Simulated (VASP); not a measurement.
# Cd7Te8 (a cell with a defect) in VASP: relaxation of the atoms with PBEsol

Aim: the relaxation of the atoms of Cd7Te8 (a cell with a defect) with PBEsol.

All numbers are computed with VASP 6.6.1; they aren't measurements. Logs are shortened: lines on timing, memory, paths and dates and some standing lists are left out, and cuts for length are marked.

## (1) The cell of the first run

The cell holds a defect, 15 atoms: a = 9.177 Å, b = 9.177 Å, c = 9.177 Å, α = 60.00°, β = 60.00°, γ = 60.00°.

## (2) Relaxation of the atoms, PBEsol (atoms taken out)

INCAR

```
  PREC = Accurate
  ENCUT = 450
  EDIFF = 1E-7
  ISMEAR = 0
  SIGMA = 0.05
  LREAL = F
  LASPH = T
  NELM = 120
  ALGO = Normal
  ISIF = 2
  LWAVE = F
  LCHARG = F
  GGA = PS
  IBRION = 2
  NSW = 70
  EDIFFG = -0.02
  NELECT = 134.0
  GGA_COMPAT = F
  NELMIN = 4
  KPAR = 4
```

KPOINTS

```
Automatic mesh
0
Gamma
  4 4 4
```

POSCAR

```
Cd7Te8
1.0
    0.0000000000      6.4893430479     -6.4893430479
    6.4893430479      6.4893430479      0.0000000000
    6.4893430479      0.0000000000     -6.4893430479
Cd Te
7 8
Direct
    0.0000000000      0.5000000000      0.5000000000
    0.5000000000      0.0000000000      0.5000000000
    0.5000000000      0.5000000000      0.5000000000
    0.0000000000      0.0000000000      1.0000000000
    0.0000000000      0.5000000000      1.0000000000
    0.5000000000      0.0000000000      1.0000000000
    0.5000000000      0.5000000000      1.0000000000
    0.1250000000      0.1250000000      0.1250000000
    0.1250000000      0.6250000000      0.1250000000
    0.6250000000      0.1250000000      0.1250000000
    0.6250000000      0.6250000000      0.1250000000
    0.1250000000      0.1250000000      0.6250000000
    0.1250000000      0.6250000000      0.6250000000
    0.6250000000      0.1250000000      0.6250000000
    0.6250000000      0.6250000000      0.6250000000
```

Potentials or basis: VASP PAW PBE potentials, release 64 (Cd, Te).

On the command line:

```bash
$ cat potpaw_PBE.64/Cd/POTCAR potpaw_PBE.64/Te/POTCAR > POTCAR
$ mpirun -np 4 vasp_std > vasp.out
```

OUTCAR:

```text
PREC = Accurate
   ENCUT = 450
   EDIFF = 1E-7
   ISMEAR = 0
   LREAL = F
   LASPH = T
   NELM = 120
   ISIF = 2
   GGA = PS
   IBRION = 2
   NSW = 70
   EDIFFG = -0.02
   NELECT = 134.0
   NELMIN = 4

 ion  position               nearest neighbor table
   1  0.000  0.500  0.500-   9 2.81  12 2.81  13 2.81  15 2.81
   2  0.500  0.000  0.500-  10 2.81  12 2.81  14 2.81  15 2.81
   3  0.500  0.500  0.500-  11 2.81  13 2.81  14 2.81  15 2.81
   4  0.000  0.000  0.000-   8 2.81   9 2.81  10 2.81  12 2.81
   5  0.000  0.500  0.000-   8 2.81   9 2.81  11 2.81  13 2.81
   6  0.500  0.000  0.000-   8 2.81  10 2.81  11 2.81  14 2.81
   7  0.500  0.500  0.000-   9 2.81  10 2.81  11 2.81  15 2.81
   8  0.125  0.125  0.125-   4 2.81   5 2.81   6 2.81
   9  0.125  0.625  0.125-   1 2.81   4 2.81   5 2.81   7 2.81
  10  0.625  0.125  0.125-   2 2.81   4 2.81   6 2.81   7 2.81
  11  0.625  0.625  0.125-   3 2.81   5 2.81   6 2.81   7 2.81
  12  0.125  0.125  0.625-   1 2.81   2 2.81   4 2.81
  13  0.125  0.625  0.625-   1 2.81   3 2.81   5 2.81
  14  0.625  0.125  0.625-   2 2.81   3 2.81   6 2.81
  15  0.625  0.625  0.625-   1 2.81   2 2.81   3 2.81   7 2.81

  LATTYP: Found a face centered cubic cell.
 ALAT       =    12.9786860958

  Lattice vectors:

 A1 = (   0.0000000000,   6.4893430479,  -6.4893430479)
 A2 = (   6.4893430479,   6.4893430479,   0.0000000000)
 A3 = (   6.4893430479,   0.0000000000,  -6.4893430479)

Analysis of symmetry for initial positions (statically):
=====================================================================
 Subroutine PRICEL returns:
 Original cell was already a primitive cell.

 Routine SETGRP: Setting up the symmetry group for a
 face centered cubic supercell.

 Subroutine GETGRP returns: Found 24 space group operations
 (whereof  4 operations were pure point group operations)
 out of a pool of 48 trial point group operations.

The static configuration has the point symmetry C_2v.
 The point group associated with its full space group is T_d .

Analysis of symmetry for dynamics (positions and initial velocities):
=====================================================================
 Subroutine PRICEL returns:
 Original cell was already a primitive cell.

 Routine SETGRP: Setting up the symmetry group for a
 face centered cubic supercell.

 Subroutine GETGRP returns: Found 24 space group operations
 (whereof  4 operations were pure point group operations)
 out of a pool of 48 trial point group operations.

The dynamic configuration has the point symmetry C_2v.
 The point group associated with its full space group is T_d .

 Subroutine INISYM returns: Found 24 space group operations
 (whereof  4 operations are pure point group operations),
 and found     1 'primitive' translations

----------------------------------------------------------------------------------------

                                     Primitive cell

  volume of cell :     546.5529

  direct lattice vectors                    reciprocal lattice vectors
     0.000000000  6.489343048 -6.489343048    -0.077049402  0.077049402 -0.077049402
     6.489343048  6.489343048  0.000000000     0.077049402  0.077049402  0.077049402
     6.489343048  0.000000000 -6.489343048     0.077049402 -0.077049402 -0.077049402

  length of vectors
     9.177316949  9.177316949  9.177316949     0.133453479  0.133453479  0.133453479

  position of ions in fractional coordinates (direct lattice)
     0.000000000  0.500000000  0.500000000
     0.500000000  0.000000000  0.500000000
     0.500000000  0.500000000  0.500000000
     0.000000000  0.000000000  0.000000000
     0.000000000  0.500000000  0.000000000
     0.500000000  0.000000000  0.000000000
     0.500000000  0.500000000  0.000000000
     0.125000000  0.125000000  0.125000000
     0.125000000  0.625000000  0.125000000
     0.625000000  0.125000000  0.125000000
     0.625000000  0.625000000  0.125000000
     0.125000000  0.125000000  0.625000000
     0.125000000  0.625000000  0.625000000
     0.625000000  0.125000000  0.625000000
     0.625000000  0.625000000  0.625000000

  ion indices of the primitive-cell ions
   primitive index   ion index
                 1           1
[... 29 lines left out ...]

  Length of vectors
     0.033363370  0.033363370  0.033363370

  Shift w.r.t. Gamma in fractional coordinates (k-lattice)
     0.000000000  0.000000000  0.000000000

 Subroutine IBZKPT returns following result:
 ===========================================

 Found      8 irreducible k-points:

 Following reciprocal coordinates:
            Coordinates               Weight
  0.000000  0.000000  0.000000      1.000000
  0.250000  0.000000  0.000000      8.000000
  0.500000  0.000000  0.000000      4.000000
  0.250000  0.250000  0.000000      6.000000
  0.500000  0.250000  0.000000     24.000000
 -0.250000  0.250000  0.000000     12.000000
  0.500000  0.500000  0.000000      3.000000
 -0.250000  0.500000  0.250000      6.000000
   k-points           NKPTS =      8   k-points in BZ     NKDIM =      8   number of bands    NBANDS=     80
   number of dos      NEDOS =    301   number of ions     NIONS =     15
   total plane-waves  NPLWV = 262144
   dimension x,y,z NGX =    64 NGY =   64 NGZ =   64
   dimension x,y,z NGXF=   128 NGYF=  128 NGZF=  128
   ions per type =               7   8
   NGX,Y,Z   is equivalent  to a cutoff of  11.59, 11.59, 11.59 a.u.
   NGXF,Y,Z  is equivalent  to a cutoff of  23.19, 23.19, 23.19 a.u.
 SYSTEM =  unknown system
   PREC   = accura    normal or accurate (medium, high low for compatibility)
   ISTART =      0    job   : 0-new  1-cont  2-samecut
   ICHARG =      2    charge: 1-file 2-atom 10-const
   ISPIN  =      1    spin polarized calculation?
   LNONCOLLINEAR =      F non collinear calculations
   LSORBIT =      F    spin-orbit coupling
   LASPH  =      T    aspherical Exc in radial PAW
   ENCUT  =  450.0 eV  33.07 Ry    5.75 a.u.  15.87 15.87 15.87*2*pi/ulx,y,z
   NELM   =    120;   NELMIN=  4; NELMDL= -5     # of ELM steps
   EDIFF  = 0.1E-06   stopping-criterion for ELM
   LREAL  =      F    real-space projection
   EDIFFG = -.2E-01   stopping-criterion for IOM
   NSW    =     70    number of steps for IOM
   IBRION =      2    ionic relax: 0-MD 1-quasi-New 2-CG
   NFREE  =      1    steps in history (QN), initial steepest desc. (CG)
   ISIF   =      2    stress and relaxation
   ISYM   =      2    0-nonsym 1-usesym 2-fastsym
   POTIM  = 0.5000    time-step for ionic-motion
   TEBEG  =    0.0;   TEEND  =   0.0 temperature during run
   PSTRESS=    0.0 pullay stress
   NELECT =     134.0000    total number of electrons
   NUPDOWN=      -1.0000    fix difference up-down
   EMIN   =  10.00;   EMAX   =-10.00  energy-range for DOS
   EFERMI =   0.00;   METHOD = LEGACY
   ISMEAR =     0;   SIGMA  =   0.05  broadening in eV -4-tet -1-fermi 0-gaus
   EFERMI_NEDOS =   21; number of points for ismear=-14 and -15
   IALGO  =     38    algorithm
   IMIX   =      4    mixing-type and parameters
     AMIX     =   0.40;   BMIX     =  1.00
     AMIX_MAG =   1.60;   BMIX_MAG =  1.00
  volume/ion in A,a.u.               =      36.44       245.89
  Fermi-wavevector in a.u.,A,eV,Ry     =   1.024627  1.936264 14.284213  1.049860
  Thomas-Fermi vector in A             =   2.158424
   LORBIT       =      0    0 simple, 1 ext, 2 COOP (PROOUT), +10 PAW based schemes
   GGA     = PS    functional components
   LHFCALC =     F    Hartree Fock is set to
   AEXX    =    0.0000 exact exchange contribution
   IVDW    =     0    specifies the selected vdW correction
   LEPSILON=     F    determine dielectric tensor
   LRPA    =     F    only Hartree local field effects (RPA)
 conjugate gradient relaxation of ions
 non-spin polarized calculation
 Gauss-broadening in eV      SIGMA  =   0.05
  energy-cutoff  :      450.00
  volume of cell :      546.55
 maximum number of plane-waves:     11860
   NGX = 31   NGY = 31   NGZ = 31

--------------------------------------- Ionic step        1  -------------------------------------------

 number of electron     134.0000062 magnetization

 Free energy of the ion-electron system (eV)
  ---------------------------------------------------
  ext. energy  EPLUGINS =         0.00000000
  ---------------------------------------------------
  free energy    TOTEN  =       -36.01532573 eV

  energy without entropy =      -36.01503367  energy(sigma->0) =      -36.01517970

------------------------ aborting loop because EDIFF is reached ----------------------------------------

  FORCE on cell =-STRESS in cart. coord.  units (eV):
  Direction    XX          YY          ZZ          XY          YZ          ZX
  --------------------------------------------------------------------------------------
  -------------------------------------------------------------------------------------
  Total       13.5706146     13.5706146     13.5706146      0.0000000      0.0000000      0.0000000
  in kB       39.7812023     39.7812023     39.7812023      0.0000000      0.0000000      0.0000000
  external PRESSURE =      39.7812023 kB  Pullay stress =       0.0000000 kB
[... 128 lines left out ...]
  FREE ENERGIE OF THE ION-ELECTRON SYSTEM (eV)
  ---------------------------------------------------
  free  energy   TOTEN  =       -36.5620794814 eV

  energy  without entropy=      -36.5620794814  energy(sigma->0) =      -36.56207948

[... ionic steps 4 to 7 ...]

--------------------------------------- Ionic step        8  -------------------------------------------

 number of electron     134.0000064 magnetization

------------------------ aborting loop because EDIFF is reached ----------------------------------------
[... 93 lines left out ...]
--------------------------------------- Ionic step       10  -------------------------------------------

 number of electron     134.0000047 magnetization

 Free energy of the ion-electron system (eV)
  ---------------------------------------------------
  ext. energy  EPLUGINS =         0.00000000
  ---------------------------------------------------
  free energy    TOTEN  =       -36.68298154 eV

  energy without entropy =      -36.68298154  energy(sigma->0) =      -36.68298154

 E-fermi :   2.2059     XC(G=0):  -8.6354

 val. band max:        1.9764037705   @ k =   0.0000   0.0000   0.0000
 cond. band min:       2.7432812624   @ k =   0.0000   0.0000   0.0000
 fundamental gap:      0.7668774920
 Fermi energy:         2.2059493476

 k-point     1 :       0.0000    0.0000    0.0000
  band No.  band energies     occupation
      1      -9.0912      2.00000
      2      -8.7054      2.00000
      3      -8.7054      2.00000
      4      -8.7054      2.00000
      5      -8.6714      2.00000
      6      -8.4605      2.00000
[... 645 lines left out ...]
     78       5.8996      0.00000
     79       6.0715      0.00000
 [bands above 79 left out]

------------------------ aborting loop because EDIFF is reached ----------------------------------------

  FORCE on cell =-STRESS in cart. coord.  units (eV):
  Direction    XX          YY          ZZ          XY          YZ          ZX
  --------------------------------------------------------------------------------------
  -------------------------------------------------------------------------------------
  Total        9.2521203      9.2521203      9.2521203      0.0000000     -0.0000000      0.0000000
  in kB       27.1218718     27.1218718     27.1218718      0.0000000     -0.0000000      0.0000000
  external PRESSURE =      27.1218718 kB  Pullay stress =       0.0000000 kB
[... 30 lines left out ...]
  FREE ENERGIE OF THE ION-ELECTRON SYSTEM (eV)
  ---------------------------------------------------
  free  energy   TOTEN  =       -36.6829815407 eV

  energy  without entropy=      -36.6829815407  energy(sigma->0) =      -36.68298154

 reached required accuracy - stopping structural energy minimisation
```

Wall time 8.4 min (4 MPI ranks of Intel Xeon 6975P-C (Granite Rapids), shared host); peak memory 0.75 GiB.

What came out:

```yaml
Free_energy: -36.6830 eV
Energy_gained_by_relaxing: 44.5 meV/atom
Ionic_steps: 10
Largest_force_after_relaxing: 0.010 eV/Å
```

Forces in eV/Å, atoms in the order of the input:
```
Cd   0.000  0.000  0.010
Cd  -0.010  0.000  0.000
Cd   0.000  0.010  0.000
Cd   0.000 -0.010  0.000
Cd   0.010  0.000  0.000
Cd   0.000  0.000 -0.010
Cd   0.000  0.000  0.000
Te  -0.001  0.001  0.001
Te   0.002 -0.002  0.002
Te  -0.002 -0.002 -0.002
Te   0.002  0.002 -0.002
Te   0.001  0.001 -0.001
Te  -0.001 -0.001 -0.001
Te   0.001 -0.001  0.001
Te  -0.002  0.002  0.002
```

Step by step:
```csv
step,energy change (eV),largest force (eV/Å),pressure (GPa)
1,0.0000,0.6977,3.98
2,-0.1883,0.5492,3.85
3,-0.5468,0.4290,3.46
4,-0.3636,0.6392,2.59
5,-0.6173,0.3099,3.17
6,-0.6607,0.1012,2.85
7,-0.6662,0.0414,2.68
8,-0.6662,0.0440,2.69
9,-0.6673,0.0247,2.70
10,-0.6677,0.0104,2.71
```

Final structure:
```yaml
crystal:
  lattice:
    - [0.00000, 6.48934, -6.48934]
    - [6.48934, 6.48934, 0.00000]
    - [6.48934, 0.00000, -6.48934]
  atoms:
    - { symbol: Cd, position: [0.01440, 0.48560, 0.51440] }
    - { symbol: Cd, position: [0.48560, 0.01440, 0.51440] }
    - { symbol: Cd, position: [0.48560, 0.48560, 0.51440] }
    - { symbol: Cd, position: [0.01440, 0.01440, 0.98560] }
    - { symbol: Cd, position: [0.01440, 0.48560, 0.98560] }
    - { symbol: Cd, position: [0.48560, 0.01440, 0.98560] }
    - { symbol: Cd, position: [0.50000, 0.50000, 0.00000] }
    - { symbol: Te, position: [0.11495, 0.11495, 0.15514] }
    - { symbol: Te, position: [0.12044, 0.62652, 0.12652] }
    - { symbol: Te, position: [0.62652, 0.12044, 0.12652] }
    - { symbol: Te, position: [0.62652, 0.62652, 0.12652] }
    - { symbol: Te, position: [0.11495, 0.11495, 0.61495] }
    - { symbol: Te, position: [0.11495, 0.65514, 0.61495] }
    - { symbol: Te, position: [0.65514, 0.11495, 0.61495] }
    - { symbol: Te, position: [0.62652, 0.62652, 0.62044] }
```

Caveat: the cell carries a net charge on a neutralising background, which shifts energy and pressure; the cell differs from its parent crystal (atoms taken out); the cell is charged against a uniform background, so pressure and absolute levels hang on convention; the PAW data sets were made with another functional, which shifts forces and pressure a little; spin-orbit coupling is left out, which moves the levels of the heavy elements.
